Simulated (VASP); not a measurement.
# Nb (Fm-3m) in VASP: notebook

The runs below take Nb through single point, with LDA.

All numbers are computed with VASP 6.6.1; they aren't measurements. Logs are shortened: lines on timing, memory, paths and dates and some standing lists are left out, and cuts for length are marked.

## 1. The cell of the first run

Symmetry: Fm-3m, No. 225, cubic system. The conventional cell has a = 3.172 Å, b = 3.172 Å, c = 3.172 Å, α = 90.00°, β = 90.00°, γ = 90.00°. Nb (site symmetry m-3m) has 12 Nb at 2.24 Å within 3.0 Å.

This isn't the form of Nb at room conditions, which is bcc.

## 2. Single point, LDA (7.98 Å³/atom)

INCAR reads:

```
  PREC = Accurate
  ENCUT = 500
  EDIFF = 1E-6
  ISMEAR = -1
  SIGMA = 0.05
  LREAL = F
  LASPH = T
  NELM = 120
  ALGO = Normal
  ISIF = 2
  LWAVE = F
  LCHARG = T
  LELF = T
  LVHAR = T
  NBANDS = 12
  GGA_COMPAT = F
```

KPOINTS reads:

```
regular mesh
0
Gamma
  18 18 18
```

POSCAR reads:

```
Nb
1.0
    0.0000000000      1.5861175557      1.5861175557
    1.5861175557      0.0000000000      1.5861175557
    1.5861175557      1.5861175557      0.0000000000
Nb
1
Direct
    0.0000000000      0.0000000000      0.0000000000
```

Potentials or basis: VASP PAW LDA potentials, release 64 (Nb_sv).

The run is started by

```
> cat potpaw_LDA.64/Nb_sv/POTCAR > POTCAR
> mpirun -np 1 vasp_std > vasp.out
```

OUTCAR:

```text
PREC = Accurate
   ENCUT = 500
   EDIFF = 1E-6
   ISMEAR = -1
   LREAL = F
   LASPH = T
   NELM = 120
   ISIF = 2

 ion  position               nearest neighbor table
   1  0.000  0.000  0.000-

  LATTYP: Found a face centered cubic cell.
 ALAT       =     3.1722351114

  Lattice vectors:

 A1 = (   0.0000000000,   1.5861175557,   1.5861175557)
 A2 = (   1.5861175557,   0.0000000000,   1.5861175557)
 A3 = (   1.5861175557,   1.5861175557,   0.0000000000)

Analysis of symmetry for initial positions (statically):
=====================================================================
 Subroutine PRICEL returns:
 Original cell was already a primitive cell.

 Routine SETGRP: Setting up the symmetry group for a
 face centered cubic supercell.

 Subroutine GETGRP returns: Found 48 space group operations
 (whereof 48 operations were pure point group operations)
 out of a pool of 48 trial point group operations.

The static configuration has the point symmetry O_h .

Analysis of symmetry for dynamics (positions and initial velocities):
=====================================================================
 Subroutine PRICEL returns:
 Original cell was already a primitive cell.

 Routine SETGRP: Setting up the symmetry group for a
 face centered cubic supercell.

 Subroutine GETGRP returns: Found 48 space group operations
 (whereof 48 operations were pure point group operations)
 out of a pool of 48 trial point group operations.

The dynamic configuration has the point symmetry O_h .

 Subroutine INISYM returns: Found 48 space group operations
 (whereof 48 operations are pure point group operations),
 and found     1 'primitive' translations

----------------------------------------------------------------------------------------

                                     Primitive cell

  volume of cell :       7.9806

  direct lattice vectors                    reciprocal lattice vectors
     0.000000000  1.586117556  1.586117556    -0.315235146  0.315235146  0.315235146
     1.586117556  0.000000000  1.586117556     0.315235146 -0.315235146  0.315235146
     1.586117556  1.586117556  0.000000000     0.315235146  0.315235146 -0.315235146

  length of vectors
     2.243108959  2.243108959  2.243108959     0.546003290  0.546003290  0.546003290

  position of ions in fractional coordinates (direct lattice)
     0.000000000  0.000000000  0.000000000

  ion indices of the primitive-cell ions
   primitive index   ion index
                 1           1

----------------------------------------------------------------------------------------

 KPOINTS: regular mesh

Automatic generation of k-mesh.
 Grid dimensions read from file:
 generate k-points for:   18   18   18

 Generating k-lattice:

  Cartesian coordinates                     Fractional coordinates (reciprocal lattice)
    -0.017513064  0.017513064  0.017513064     0.055555556  0.000000000  0.000000000
     0.017513064 -0.017513064  0.017513064     0.000000000  0.055555556  0.000000000
     0.017513064  0.017513064 -0.017513064     0.000000000  0.000000000  0.055555556

  Length of vectors
     0.030333516  0.030333516  0.030333516

  Shift w.r.t. Gamma in fractional coordinates (k-lattice)
     0.000000000  0.000000000  0.000000000

 Subroutine IBZKPT returns following result:
 ===========================================

 Found    195 irreducible k-points:

 Following reciprocal coordinates:
            Coordinates               Weight
  0.000000  0.000000  0.000000      1.000000
  0.055556  0.000000  0.000000      8.000000
  0.111111  0.000000  0.000000      8.000000
  0.166667  0.000000  0.000000      8.000000
  0.222222  0.000000  0.000000      8.000000
  0.277778  0.000000  0.000000      8.000000
[... 16 lines left out ...]
 -0.277778  0.055556  0.000000     24.000000
 -0.222222  0.055556  0.000000     24.000000
 [... further k-points ...]
   k-points           NKPTS =    195   k-points in BZ     NKDIM =    195   number of bands    NBANDS=     12
   number of dos      NEDOS =    301   number of ions     NIONS =      1
   total plane-waves  NPLWV =   4096
   dimension x,y,z NGX =    16 NGY =   16 NGZ =   16
   dimension x,y,z NGXF=    32 NGYF=   32 NGZF=   32
   ions per type =               1
   NGX,Y,Z   is equivalent  to a cutoff of  11.86, 11.86, 11.86 a.u.
   NGXF,Y,Z  is equivalent  to a cutoff of  23.72, 23.72, 23.72 a.u.
 SYSTEM =  unknown system
   PREC   = accura    normal or accurate (medium, high low for compatibility)
   ISTART =      0    job   : 0-new  1-cont  2-samecut
   ICHARG =      2    charge: 1-file 2-atom 10-const
   ISPIN  =      1    spin polarized calculation?
   LNONCOLLINEAR =      F non collinear calculations
   LSORBIT =      F    spin-orbit coupling
   LASPH  =      T    aspherical Exc in radial PAW
   ENCUT  =  500.0 eV  36.75 Ry    6.06 a.u.   4.09  4.09  4.09*2*pi/ulx,y,z
   NELM   =    120;   NELMIN=  2; NELMDL= -5     # of ELM steps
   EDIFF  = 0.1E-05   stopping-criterion for ELM
   LREAL  =      F    real-space projection
   EDIFFG = 0.1E-04   stopping-criterion for IOM
   NSW    =      0    number of steps for IOM
   IBRION =     -1    ionic relax: 0-MD 1-quasi-New 2-CG
   NFREE  =      0    steps in history (QN), initial steepest desc. (CG)
   ISIF   =      2    stress and relaxation
   ISYM   =      2    0-nonsym 1-usesym 2-fastsym
   POTIM  = 0.5000    time-step for ionic-motion
   TEBEG  =    0.0;   TEEND  =   0.0 temperature during run
   PSTRESS=    0.0 pullay stress
   NELECT =      13.0000    total number of electrons
   NUPDOWN=      -1.0000    fix difference up-down
   EMIN   =  10.00;   EMAX   =-10.00  energy-range for DOS
   EFERMI =   0.00;   METHOD = LEGACY
   ISMEAR =    -1;   SIGMA  =   0.05  broadening in eV -4-tet -1-fermi 0-gaus
   EFERMI_NEDOS =   21; number of points for ismear=-14 and -15
   IALGO  =     38    algorithm
   IMIX   =      4    mixing-type and parameters
     AMIX     =   0.40;   BMIX     =  1.00
     AMIX_MAG =   1.60;   BMIX_MAG =  1.00
  volume/ion in A,a.u.               =       7.98        53.86
  Fermi-wavevector in a.u.,A,eV,Ry     =   1.926241  3.640067 50.483106  3.710404
  Thomas-Fermi vector in A             =   2.959438
   LORBIT       =      0    0 simple, 1 ext, 2 COOP (PROOUT), +10 PAW based schemes
   GGA     = CA    functional components
   LHFCALC =     F    Hartree Fock is set to
   AEXX    =    0.0000 exact exchange contribution
   IVDW    =     0    specifies the selected vdW correction
   LEPSILON=     F    determine dielectric tensor
   LRPA    =     F    only Hartree local field effects (RPA)
 non-spin polarized calculation
  energy-cutoff  :      500.00
  volume of cell :        7.98
 maximum number of plane-waves:       212
   NGX =  9   NGY =  9   NGZ =  9

 number of electron      12.9999998 magnetization

 Free energy of the ion-electron system (eV)
  ---------------------------------------------------
  ext. energy  EPLUGINS =         0.00000000
  ---------------------------------------------------
  free energy    TOTEN  =        -1.32625778 eV

  energy without entropy =       -1.32245022  energy(sigma->0) =       -1.32435400

 E-fermi :  28.0501     XC(G=0): -17.5053

 val. band max:       28.0089987437   @ k =  -0.2778   0.2778   0.1111
 cond. band min:      28.0716835511   @ k =   0.5000   0.2222   0.1111
 fundamental gap:      0.0626848074
 Fermi energy:        28.0501336988

 k-point     1 :       0.0000    0.0000    0.0000
  band No.  band energies     occupation
      1     -30.4872      2.00000
      2       1.0804      2.00000
      3       1.0804      2.00000
      4       1.0804      2.00000
      5      24.9178      2.00000
      6      25.8599      2.00000
      7      25.8599      2.00000
      8      25.8599      2.00000
      9      33.4604      0.00000
     10      33.4604      0.00000
     11      38.5972      0.00000
     12      48.4843      0.00000

 k-point     2 :       0.0556    0.0000    0.0000
  band No.  band energies     occupation
      1     -30.4041      2.00000
      2       0.6732      2.00000
      3       1.0329      2.00000
      4       1.0329      2.00000
      5      25.1233      2.00000
      6      25.7499      2.00000
      7      26.0162      2.00000
      8      26.0162      2.00000
      9      33.1969      0.00000
     10      33.1969      0.00000
     11      39.2833      0.00000
     12      47.7014      0.00000

 k-point     3 :       0.1111    0.0000    0.0000
  band No.  band energies     occupation
      1     -30.1589      2.00000
      2      -0.4446      2.00000
      3       0.8986      2.00000
      4       0.8986      2.00000
      5      24.5140      2.00000
      6      26.4205      2.00000
      7      26.4205      2.00000
      8      26.7373      2.00000
      9      32.6090      0.00000
     10      32.6090      0.00000
     11      40.9948      0.00000
     12      46.2802      0.00000

 k-point     4 :       0.1667    0.0000    0.0000
  band No.  band energies     occupation
      1     -29.7640      2.00000
      2      -2.0364      2.00000
      3       0.6999      2.00000
      4       0.6999      2.00000
      5      23.5257      2.00000
      6      26.8415      2.00000
      7      26.8415      2.00000
      8      28.4877      0.00032
      9      32.1816      0.00000
     10      32.1816      0.00000
     11      42.2099      0.00000
     12      46.2031      0.00000

 k-point     5 :       0.2222    0.0000    0.0000
  band No.  band energies     occupation
      1     -29.2430      2.00000
      2      -3.8542      2.00000
      3       0.4667      2.00000
      4       0.4667      2.00000
      5      22.5579      2.00000
      6      26.9089      2.00000
      7      26.9089      2.00000
      8      30.5682      0.00000
      9      32.4637      0.00000
     10      32.4637      0.00000
     11      41.4684      0.00000
     12      48.9873      0.00000

 k-point     6 :       0.2778    0.0000    0.0000
  band No.  band energies     occupation
      1     -28.6347      2.00000
      2      -5.6895      2.00000
      3       0.2300      2.00000
      4       0.2300      2.00000
      5      21.7201      2.00000
      6      26.5307      2.00000
      7      26.5307      2.00000
      8      32.6889      0.00000
      9      33.6121      0.00000
     10      33.6121      0.00000
     11      40.5208      0.00000
     12      52.8899      0.00000

 k-point     7 :       0.3333    0.0000    0.0000
  band No.  band energies     occupation
      1     -27.9988      2.00000
      2      -7.3687      2.00000
      3       0.0174      2.00000
      4       0.0174      2.00000
      5      21.0544      2.00000
      6      25.9841      2.00000
      7      25.9841      2.00000
      8      34.4188      0.00000
      9      35.3276      0.00000
     10      35.3276      0.00000
     11      40.2164      0.00000
     12      57.0658      0.00000

 k-point     8 :       0.3889    0.0000    0.0000
  band No.  band energies     occupation
      1     -27.4204      2.00000
      2      -8.7342      2.00000
      3      -0.1495      2.00000
      4      -0.1495      2.00000
      5      20.5770      2.00000
      6      25.4968      2.00000
      7      25.4968      2.00000
      8      35.2553      0.00000
      9      37.2472      0.00000
     10      37.2472      0.00000
     11      40.9588      0.00000
     12      57.1277      0.00000
[... 166 lines left out ...]
 k-point    20 :      -0.4444    0.0556    0.0000
  band No.  band energies     occupation
      1     -26.8754      2.00000
      2      -9.7302      2.00000
      3      -0.6492      2.00000
      4      -0.3008      2.00000
      5      20.5852      2.00000
      6      24.7497      2.00000
      7      25.3222      2.00000
      8      35.5163      0.00000
      9      38.6829      0.00000
     10      39.0827      0.00000
     11      43.9174      0.00000
     12      52.7829      0.00000

 k-point    21 :      -0.3889    0.0556    0.0000
  band No.  band energies     occupation
      1     -27.2082      2.00000
      2      -9.0211      2.00000
      3      -0.6313      2.00000
      4      -0.1443      2.00000
      5      20.8056      2.00000
      6      25.0925      2.00000
      7      25.4937      2.00000
      8      35.0208      0.00000
      9      36.8301      0.00000
     10      38.7506      0.00000
     11      42.6616      0.00000
     12      54.3236      0.00000

 k-point    22 :      -0.3333    0.0556    0.0000
  band No.  band energies     occupation
      1     -27.7392      2.00000
      2      -7.8109      2.00000
      3      -0.5311      2.00000
      4       0.0656      2.00000
      5      21.2044      2.00000
      6      25.6212      2.00000
      7      25.8711      2.00000
      8      33.7875      0.00000
      9      34.7610      0.00000
     10      38.1574      0.00000
     11      41.2421      0.00000
     12      57.1523      0.00000

 k-point    23 :      -0.2778    0.0556    0.0000
  band No.  band energies     occupation
      1     -28.3616      2.00000
      2      -6.2443      2.00000
      3      -0.3552      2.00000
      4       0.3085      2.00000
      5      21.7799      2.00000
      6      26.2462      2.00000
      7      26.3902      2.00000
      8      32.0862      0.00000
      9      32.8699      0.00000
     10      36.7805      0.00000
     11      41.0290      0.00000
     12      54.2138      0.00000

 k-point    24 :      -0.2222    0.0556    0.0000
  band No.  band energies     occupation
      1     -28.9825      2.00000
      2      -4.4781      2.00000
      3      -0.1176      2.00000
      4       0.5583      2.00000
      5      22.5217      2.00000
      6      26.7616      2.00000
      7      26.8727      2.00000
      8      30.3750      0.00000
      9      31.4779      0.00000
     10      34.9966      0.00000
     11      41.8332      0.00000
     12      50.2267      0.00000

 [... further k-points ...]
[... 5 lines left out ...]
  --------------------------------------------------------------------------------------
  -------------------------------------------------------------------------------------
  Total       29.8384356     29.8384356     29.8384356      0.0000000     -0.0000000     -0.0000000
  in kB     5990.3268609   5990.3268609   5990.3268609      0.0000000     -0.0000000     -0.0000000
  external PRESSURE =    5990.3268609 kB  Pullay stress =       0.0000000 kB

 VOLUME and BASIS-vectors are now :
 -----------------------------------------------------------------------------
  energy-cutoff  :      500.00
  volume of cell :        7.98
      direct lattice vectors                 reciprocal lattice vectors
     0.000000000  1.586117556  1.586117556    -0.315235146  0.315235146  0.315235146
     1.586117556  0.000000000  1.586117556     0.315235146 -0.315235146  0.315235146
     1.586117556  1.586117556  0.000000000     0.315235146  0.315235146 -0.315235146

 POSITION                                       TOTAL-FORCE (eV/Angst)
 -----------------------------------------------------------------------------------
      0.00000      0.00000      0.00000         0.000000      0.000000      0.000000
 -----------------------------------------------------------------------------------
    total drift:                                0.000000     -0.000000     -0.000000

  FREE ENERGIE OF THE ION-ELECTRON SYSTEM (eV)
  ---------------------------------------------------
  free  energy   TOTEN  =        -1.3262577751 eV

  energy  without entropy=       -1.3224502205  energy(sigma->0) =       -1.32435400
```

Wall time 15 s (1 thread of Intel Xeon (Emerald Rapids), shared host); peak memory 0.12 GiB.

Results:

- Free energy: -1.3263 eV
- Pressure: 599.0 GPa
- Band gap on the k mesh: zero (an odd number of electrons rules out a gap without spin polarisation)

Caveat: the cell stands under pressure.

[end of part 1 of 2]

The gap in the log of VASP goes by the Fermi energy; the results here count the filled bands.